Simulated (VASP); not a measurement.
# Zr4GePd (F-43m) in VASP: notebook, part 2 of 2

VASP 6.6.1. Earlier steps stand in the parts before.

### Step 3. Single point, PBE

This run uses another cell than the first one, of 20.69 Å³/atom.

INCAR

```
SYSTEM = Zr4GePd
PREC = Accurate
ENCUT = 500
EDIFF = 1E-6
ISMEAR = 0
SIGMA = 0.1
LREAL = .False.
LASPH = .True.
NELM = 120
ALGO = Normal
ISIF = 2
LWAVE = .False.
LCHARG = .True.
GGA = PE
LELF = .True.
LVHAR = .True.
NBANDS = 45
GGA_COMPAT = .False.
```

KPOINTS

```
Automatic mesh
0
Gamma
  4 4 4
  0 0 0
```

POSCAR

```
Zr4GePd
1.0
    0.0000000000      3.9593520286      3.9593520286
    3.9593520286      0.0000000000      3.9593520286
    3.9593520286      3.9593520286      0.0000000000
Zr Ge Pd
4 1 1
Direct
    0.8736127608      0.3754624131      0.3754624131
    0.3754624131      0.3754624131      0.3754624131
    0.3754624131      0.8736127608      0.3754624131
    0.3754624131      0.3754624131      0.8736127608
    0.7500000000      0.7500000000      0.7500000000
    0.0000000000      0.0000000000      0.0000000000
```

Potentials or basis: VASP PAW PBE potentials, release 64 (Zr_sv, Ge_d, Pd).

Started as:

```console
> cat potpaw_PBE.64/Zr_sv/POTCAR potpaw_PBE.64/Ge_d/POTCAR potpaw_PBE.64/Pd/POTCAR > POTCAR
> mpirun -np 1 vasp_std > vasp.out
```

OUTCAR:

```text
SYSTEM = Zr4GePd
   PREC = Accurate
   ENCUT = 500
   EDIFF = 1E-6
   ISMEAR = 0
   LREAL = .False.
   LASPH = .True.
   NELM = 120
   ISIF = 2
   GGA = PE

 ion  position               nearest neighbor table
   1  0.874  0.375  0.375-   2 2.79   3 2.79   4 2.79   2 2.81   4 2.81   3 2.81   5 3.28   5 3.28
                             5 3.28   6 3.28   6 3.28   6 3.28
   2  0.375  0.375  0.375-   1 2.79   3 2.79   4 2.79   4 2.81   3 2.81   1 2.81   5 3.28   5 3.28
                             5 3.28   6 3.28   6 3.28   6 3.28
   3  0.375  0.874  0.375-   1 2.79   2 2.79   4 2.79   4 2.81   2 2.81   1 2.81   5 3.28   5 3.28
                             5 3.28   6 3.28   6 3.28   6 3.28
   4  0.375  0.375  0.874-   1 2.79   2 2.79   3 2.79   2 2.81   3 2.81   1 2.81   5 3.28   5 3.28
                             5 3.28   6 3.28   6 3.28   6 3.28
   5  0.750  0.750  0.750-   1 3.28   3 3.28   4 3.28   2 3.28   2 3.28   2 3.28   3 3.28   1 3.28
                             3 3.28   4 3.28   4 3.28   1 3.28
   6  0.000  0.000  0.000-   1 3.28   3 3.28   1 3.28   4 3.28   3 3.28   4 3.28   2 3.28   2 3.28
                             2 3.28   1 3.28   3 3.28   4 3.28

  LATTYP: Found a face centered cubic cell.
 ALAT       =     7.9187040572

  Lattice vectors:

 A1 = (   0.0000000000,   3.9593520286,   3.9593520286)
 A2 = (   3.9593520286,   0.0000000000,   3.9593520286)
 A3 = (   3.9593520286,   3.9593520286,   0.0000000000)

Analysis of symmetry for initial positions (statically):
=====================================================================
 Subroutine PRICEL returns:
 Original cell was already a primitive cell.

 Routine SETGRP: Setting up the symmetry group for a
 face centered cubic supercell.

 Subroutine GETGRP returns: Found 24 space group operations
 (whereof 24 operations were pure point group operations)
 out of a pool of 48 trial point group operations.

The static configuration has the point symmetry T_d .

Analysis of symmetry for dynamics (positions and initial velocities):
=====================================================================
[... 125 lines left out ...]
   LORBIT       =      0    0 simple, 1 ext, 2 COOP (PROOUT), +10 PAW based schemes
   GGA     = PE    functional components
   LHFCALC =     F    Hartree Fock is set to
   AEXX    =    0.0000 exact exchange contribution
   IVDW    =     0    specifies the selected vdW correction
   LEPSILON=     F    determine dielectric tensor
   LRPA    =     F    only Hartree local field effects (RPA)
 non-spin polarized calculation
 Gauss-broadening in eV      SIGMA  =   0.10
  energy-cutoff  :      500.00
  volume of cell :      124.14
 maximum number of plane-waves:      3178
 NGX is ok and might be reduce to    42

 number of electron      72.0000009 magnetization

 Free energy of the ion-electron system (eV)
  ---------------------------------------------------
  ext. energy  EPLUGINS =         0.00000000
  ---------------------------------------------------
  free energy    TOTEN  =       -42.61693555 eV

  energy without entropy =      -42.59001434  energy(sigma->0) =      -42.60347494

 E-fermi :   8.7795     XC(G=0): -11.3638

 val. band max:        8.7068507110   @ k =   0.2500   0.2500   0.0000
 cond. band min:       8.7916177603   @ k =   0.5000   0.2500   0.0000
 fundamental gap:      0.0847670493
 Fermi energy:         8.7795288917

 k-point     1 :       0.0000    0.0000    0.0000
  band No.  band energies     occupation
      1     -39.8372      2.00000
      2     -39.4066      2.00000
      3     -39.4066      2.00000
      4     -39.4066      2.00000
      5     -19.3993      2.00000
      6     -18.3280      2.00000
[... 373 lines left out ...]
     44      11.1540      0.00000
     45      11.8906      0.00000

------------------------ aborting loop because EDIFF is reached ----------------------------------------

  FORCE on cell =-STRESS in cart. coord.  units (eV):
  Direction    XX          YY          ZZ          XY          YZ          ZX
  --------------------------------------------------------------------------------------
  -------------------------------------------------------------------------------------
  Total        0.2153907      0.2153907      0.2153907     -0.0000000      0.0000000      0.0000000
  in kB        2.7799381      2.7799381      2.7799381     -0.0000000      0.0000000      0.0000000
  external PRESSURE =       2.7799381 kB  Pullay stress =       0.0000000 kB

 VOLUME and BASIS-vectors are now :
 -----------------------------------------------------------------------------
  energy-cutoff  :      500.00
  volume of cell :      124.14
      direct lattice vectors                 reciprocal lattice vectors
     0.000000000  3.959352029  3.959352029    -0.126283290  0.126283290  0.126283290
     3.959352029  0.000000000  3.959352029     0.126283290 -0.126283290  0.126283290
     3.959352029  3.959352029  0.000000000     0.126283290  0.126283290 -0.126283290

 POSITION                                       TOTAL-FORCE (eV/Angst)
 -----------------------------------------------------------------------------------
      2.97318      4.94553      4.94553        -0.002903      0.002903      0.002903
      2.97318      2.97318      2.97318        -0.002903     -0.002903     -0.002903
      4.94553      2.97318      4.94553         0.002903     -0.002903      0.002903
      4.94553      4.94553      2.97318         0.002903      0.002903     -0.002903
      5.93903      5.93903      5.93903         0.000000      0.000000      0.000000
      0.00000      0.00000      0.00000         0.000000      0.000000      0.000000
 -----------------------------------------------------------------------------------
    total drift:                               -0.000002     -0.000002     -0.000002

  FREE ENERGIE OF THE ION-ELECTRON SYSTEM (eV)
  ---------------------------------------------------
  free  energy   TOTEN  =       -42.6169355479 eV

  energy  without entropy=      -42.5900143378  energy(sigma->0) =      -42.60347494
```

OSZICAR:

```text
N       E                     dE             d eps       ncg     rms          rms(c)
DAV:   1     0.835707728499E+03    0.83571E+03   -0.35320E+04   978   0.249E+03
DAV:   2     0.649249201206E+02   -0.77078E+03   -0.74882E+03   888   0.762E+02
DAV:   3    -0.325016871411E+02   -0.97427E+02   -0.94291E+02   973   0.173E+02
DAV:   4    -0.434173525243E+02   -0.10916E+02   -0.10764E+02  1184   0.471E+01
DAV:   5    -0.439747154430E+02   -0.55736E+00   -0.55610E+00   992   0.111E+01    0.286E+01
DAV:   6    -0.434715508108E+02    0.50316E+00   -0.11915E+01   896   0.175E+01    0.140E+01
DAV:   7    -0.428649559172E+02    0.60659E+00   -0.56575E+00   846   0.127E+01    0.881E+00
DAV:   8    -0.426069026485E+02    0.25805E+00   -0.18215E+00   859   0.710E+00    0.120E+00
DAV:   9    -0.426179546357E+02   -0.11052E-01   -0.14431E-01  1027   0.224E+00    0.768E-01
DAV:  10    -0.426168166850E+02    0.11380E-02   -0.29734E-02   955   0.970E-01    0.676E-02
DAV:  11    -0.426169634104E+02   -0.14673E-03   -0.23259E-03   987   0.194E-01    0.326E-02
DAV:  12    -0.426169377932E+02    0.25617E-04   -0.11898E-04   987   0.668E-02    0.174E-02
DAV:  13    -0.426169375960E+02    0.19727E-06   -0.15657E-05   891   0.211E-02    0.905E-03
DAV:  14    -0.426169355914E+02    0.20045E-05   -0.25543E-06   627   0.108E-02    0.197E-03
DAV:  15    -0.426169355479E+02    0.43561E-07   -0.33325E-07   460   0.401E-03
   1 F= -.42616936E+02 E0= -.42603475E+02  d E =-.269212E-01
```

stdout:

```text
POSCAR found type information on POSCAR ZrGePd
 POSCAR found :  3 types and       6 ions
 scaLAPACK will be used
 LDA part: xc-table for (Slater+PW92), standard interpolation
 POSCAR, INCAR and KPOINTS ok, starting setup
 FFT: planning ... GRIDC
 FFT: planning ... GRID_SOFT
 FFT: planning ... GRID
 WAVECAR not read
 entering main loop
```

Run time: 1.7 min. Hardware: 1 thread of Intel Xeon 8481C, shared host; peak memory 0.27 GiB.

Results:

- Free energy: -42.6169 eV
- Pressure: 0.3 GPa
- Largest force: 0.005 eV/Å
- Band gap on the k mesh: zero (bands 36 and 37 overlap by 0.73 eV)

Forces in eV/Å, atoms in the order of the input:
```
Zr  -0.003  0.003  0.003
Zr  -0.003 -0.003 -0.003
Zr   0.003 -0.003  0.003
Zr   0.003  0.003 -0.003
Ge   0.000  0.000  0.000
Pd   0.000  0.000  0.000
```

Levels at points of the mesh, in eV from the Fermi level:
| k point | band 34 | band 35 | band 36 | band 37 | band 38 | band 39 |
| --- | --- | --- | --- | --- | --- | --- |
| (0.00, 0.00, 0.00) | -1.25 | -1.25 | -0.72 | -0.72 | 1.51 | 1.51 |
| (0.50, 0.00, 0.00) | -1.19 | -0.22 | -0.22 | 0.34 | 0.84 | 1.30 |
| (0.50, 0.50, 0.00) | -0.67 | -0.56 | -0.39 | 0.15 | 0.54 | 1.13 |

### Step 4. Relaxation of cell and atoms, PBE

INCAR

```
SYSTEM = Zr4GePd
PREC = Accurate ; ENCUT = 500
EDIFF = 1E-7 ; ISMEAR = 0
SIGMA = 0.1 ; LREAL = .False.
LASPH = .True. ; NELM = 120
ALGO = Normal ; ISIF = 3
LWAVE = .False. ; LCHARG = .False.
GGA = PE ; IBRION = 2
NSW = 90 ; EDIFFG = -0.04
GGA_COMPAT = .False. ; NELMIN = 4
```

KPOINTS is that of step 3.

POSCAR

```
Zr4GePd
1.0
    0.0000000000      3.7125607700      3.7125607700
    3.7125607700      0.0000000000      3.7125607700
    3.7125607700      3.7125607700      0.0000000000
Zr Ge Pd
4 1 1
Direct
    0.8746559600      0.3751146800      0.3751146800
    0.3751146800      0.3751146800      0.3751146800
    0.3751146800      0.8746559600      0.3751146800
    0.3751146800      0.3751146800      0.8746559600
    0.7500000000      0.7500000000      0.7500000000
    0.0000000000      0.0000000000      0.0000000000
```

Potentials or basis: VASP PAW PBE potentials, release 64 (Zr_sv, Ge_d, Pd).

Started as:

```console
> cat potpaw_PBE.64/Zr_sv/POTCAR potpaw_PBE.64/Ge_d/POTCAR potpaw_PBE.64/Pd/POTCAR > POTCAR
> mpirun -np 1 vasp_std > vasp.out
```

OUTCAR:

```text
SYSTEM = Zr4GePd
   PREC = Accurate
   ENCUT = 500
   EDIFF = 1E-7
   ISMEAR = 0
   LREAL = .False.
   LASPH = .True.
   NELM = 120
   ISIF = 3
   GGA = PE
   IBRION = 2
   NSW = 90
   EDIFFG = -0.04
   NELMIN = 4

 ion  position               nearest neighbor table
   1  0.875  0.375  0.375-   2 2.62   3 2.62   4 2.62   2 2.63   4 2.63   3 2.63   5 3.08   5 3.08
                             5 3.08   6 3.08   6 3.08   6 3.08
   2  0.375  0.375  0.375-   1 2.62   3 2.62   4 2.62   4 2.63   3 2.63   1 2.63   5 3.08   5 3.08
                             5 3.08   6 3.08   6 3.08   6 3.08
   3  0.375  0.875  0.375-   1 2.62   2 2.62   4 2.62   4 2.63   2 2.63   1 2.63   5 3.08   5 3.08
                             5 3.08   6 3.08   6 3.08   6 3.08
   4  0.375  0.375  0.875-   1 2.62   2 2.62   3 2.62   2 2.63   3 2.63   1 2.63   5 3.08   5 3.08
                             5 3.08   6 3.08   6 3.08   6 3.08
   5  0.750  0.750  0.750-   1 3.08   3 3.08   4 3.08   2 3.08   2 3.08   2 3.08   3 3.08   4 3.08
                             1 3.08   4 3.08   3 3.08   1 3.08
   6  0.000  0.000  0.000-   1 3.08   3 3.08   1 3.08   4 3.08   3 3.08   4 3.08   2 3.08   2 3.08
[... 190 lines left out ...]
      2     -36.5128      2.00000
      3     -36.5128      2.00000
      4     -36.5128      2.00000
      5     -17.8378      2.00000
      6     -16.0716      2.00000
[... 516 lines left out ...]
--------------------------------------- Ionic step        5  -------------------------------------------

 number of electron      72.0000015 magnetization

 Free energy of the ion-electron system (eV)
  ---------------------------------------------------
  ext. energy  EPLUGINS =         0.00000000
  ---------------------------------------------------
  free energy    TOTEN  =       -42.60658237 eV

  energy without entropy =      -42.57963334  energy(sigma->0) =      -42.59310786

 E-fermi :   8.7506     XC(G=0): -11.3510

 val. band max:        8.6782404680   @ k =   0.2500   0.2500   0.0000
 cond. band min:       8.7629779839   @ k =   0.5000   0.2500   0.0000
 fundamental gap:      0.0847375159
 Fermi energy:         8.7505871643

 k-point     1 :       0.0000    0.0000    0.0000
  band No.  band energies     occupation
      1     -39.8694      2.00000
      2     -39.4429      2.00000
      3     -39.4429      2.00000
      4     -39.4429      2.00000
      5     -19.4203      2.00000
      6     -18.3571      2.00000
[... 390 lines left out ...]
  FREE ENERGIE OF THE ION-ELECTRON SYSTEM (eV)
  ---------------------------------------------------
  free  energy   TOTEN  =       -42.6065823684 eV

  energy  without entropy=      -42.5796333431  energy(sigma->0) =      -42.59310786

 reached required accuracy - stopping structural energy minimisation
```

Run time: 5.2 min. Hardware: 1 thread of Intel Xeon 8481C, shared host; peak memory 0.26 GiB.

What came out:

```yaml
Free_energy: -42.6066 eV
Relaxed_volume: 20.74 Å³/atom
Relaxed_cell: a = 5.604 Å, b = 5.604 Å, c = 5.604 Å, α = 60.00°, β = 60.00°, γ = 60.00°
Space_group_after_relaxing_to_0.1_Å: F-43m (No. 216)
Energy_gained_by_relaxing: 247.3 meV/atom
Ionic_steps: 5
Pressure_after_relaxing: 0.0 GPa
Largest_force_after_relaxing: 0.024 eV/Å
Band_gap_on_the_k_mesh: zero (bands 36 and 37 overlap by 0.73 eV)
```

Forces on the atoms (eV/Å):
```
Zr   0.014 -0.014 -0.014
Zr   0.014  0.014  0.014
Zr  -0.014  0.014 -0.014
Zr  -0.014 -0.014  0.014
Ge   0.000  0.000  0.000
Pd   0.000  0.000  0.000
```

The path:
| step | energy change (eV) | largest force (eV/Å) | pressure (GPa) | volume (Å³) |
| --- | --- | --- | --- | --- |
| 1 | 0.0000 | 0.2103 | 25.09 | 102.34 |
| 2 | -0.6586 | 0.1609 | -9.92 | 147.22 |
| 3 | -1.4832 | 0.0566 | -0.31 | 124.92 |
| 4 | -1.4837 | 0.0535 | 0.02 | 124.44 |
| 5 | -1.4838 | 0.0237 | 0.01 | 124.46 |

Final structure:
```
Zr Ge Pd
1.0
     0.00000    3.96279    3.96279
     3.96279    0.00000    3.96279
     3.96279    3.96279    0.00000
Zr Ge Pd
4 1 1
Direct
  0.87380 0.37540 0.37540
  0.37540 0.37540 0.37540
  0.37540 0.87380 0.37540
  0.37540 0.37540 0.87380
  0.75000 0.75000 0.75000
  0.00000 0.00000 0.00000
```

Caveat: the k points lie up to 0.34 Å⁻¹ apart in the final cell, too coarse for converged energies and pressures of a metal; the volume moved by over 15 % at a fixed basis, so the end points are rough.

### Step 5. Single point, PBE, collinear spin

This run uses another cell than the first one, of 20.69 Å³/atom.

INCAR

```
  PREC = Accurate
  ENCUT = 500
  EDIFF = 1E-6
  ISMEAR = 0
  SIGMA = 0.1
  LREAL = False
  LASPH = True
  NELM = 200
  ALGO = Normal
  ISIF = 2
  LWAVE = False
  LCHARG = False
  ISPIN = 2
  MAGMOM = 1 1 1 1 0 1
  LORBIT = 11
  LMAXMIX = 4
  GGA = PE
  NBANDS = 49
  GGA_COMPAT = False
```

KPOINTS

```
Automatic mesh
0
Gamma
  4 4 4
```

POSCAR

```
Zr4GePd
1.0
    0.0000000000      3.9593520286      3.9593520286
    3.9593520286      0.0000000000      3.9593520286
    3.9593520286      3.9593520286      0.0000000000
Zr Ge Pd
4 1 1
Direct
    0.6245375869      0.6245375869      0.1263872392
    0.6245375869      0.1263872392      0.6245375869
    0.1263872392      0.6245375869      0.6245375869
    0.6245375869      0.6245375869      0.6245375869
    0.2500000000      0.2500000000      0.2500000000
    0.0000000000      0.0000000000      0.0000000000
```

Started as:

```console
> cat potpaw_PBE.64/Zr_sv/POTCAR potpaw_PBE.64/Ge_d/POTCAR potpaw_PBE.64/Pd/POTCAR > POTCAR
> mpirun -np 1 vasp_std > vasp.out
```

Run time: 2.8 min. Hardware: 1 thread of Intel Xeon 8481C, shared host; peak memory 0.35 GiB.

The run converged. Its results:

```yaml
Free_energy: -42.6169 eV
Pressure: 0.2 GPa
Largest_force: 0.005 eV/Å
Band_gap_on_the_k_mesh: zero (filled and empty bands overlap)
Net_moment: 0.00 μB per cell
Valence_electrons_inside_the_program's_atomic_spheres: Zr 10.15; Ge 12.13; Pd 9.19
```

Forces on the atoms (eV/Å):
```
Zr  -0.003 -0.003  0.003
Zr  -0.003  0.003 -0.003
Zr   0.003 -0.003 -0.003
Zr   0.003  0.003  0.003
Ge   0.000  0.000  0.000
Pd   0.000  0.000  0.000
```

Levels at points of the mesh, in eV from the Fermi level:
Spin up:
```csv
k point,band 32,band 33,band 34,band 35,band 36,band 37,band 38,band 39,band 40,band 41
"(0.00, 0.00, 0.00)",-1.87,-1.25,-1.25,-1.25,-0.72,-0.72,1.51,1.51,1.51,3.99
"(0.50, 0.00, 0.00)",-1.64,-1.19,-1.19,-0.22,-0.22,0.34,0.84,1.30,1.30,1.69
"(0.50, 0.50, 0.00)",-1.64,-0.67,-0.67,-0.56,-0.39,0.15,0.54,1.13,1.13,1.30
```
Spin down:
| k point | band 32 | band 33 | band 34 | band 35 | band 36 | band 37 | band 38 | band 39 | band 40 | band 41 |
| --- | --- | --- | --- | --- | --- | --- | --- | --- | --- | --- |
| (0.00, 0.00, 0.00) | -1.87 | -1.25 | -1.25 | -1.25 | -0.72 | -0.72 | 1.51 | 1.51 | 1.51 | 3.99 |
| (0.50, 0.00, 0.00) | -1.64 | -1.19 | -1.19 | -0.22 | -0.22 | 0.34 | 0.84 | 1.30 | 1.30 | 1.69 |
| (0.50, 0.50, 0.00) | -1.64 | -0.67 | -0.67 | -0.55 | -0.39 | 0.15 | 0.54 | 1.13 | 1.13 | 1.30 |

### Step 6. Summary

```csv
task,spin,cell,gap on the mesh (eV),pressure (GPa),largest force (eV/Å)
single point,off,"a = 5.250 Å, angles 60.0°, 6 atoms, atomic positions A",none,25.1,0.21
single point,off,"a = 5.599 Å, angles 60.0°, 6 atoms, atomic positions B",none,0.3,0.01
relaxation of cell and atoms,off,"relaxed from a = 5.250 Å, angles 60.0°, 6 atoms, atomic positions A",none,0.0,0.02
single point,collinear,"a = 5.599 Å, angles 60.0°, 6 atoms, atomic positions B",none,0.2,-
```

Alike in all rows: level PBE; potentials or basis VASP PAW PBE potentials, release 64 (Zr_sv, Ge_d, Pd); k mesh 4 × 4 × 4; cutoff (eV) 500; smearing gaussian 0.1 eV.

Caveats: some runs use coarse meshes; the volume moved by over 15 % at a fixed basis, so the end points are rough (at least some runs).

Absolute energies hang on the potentials; compare differences alone.

The gap in the log of VASP goes by the Fermi energy; the results here count the filled bands.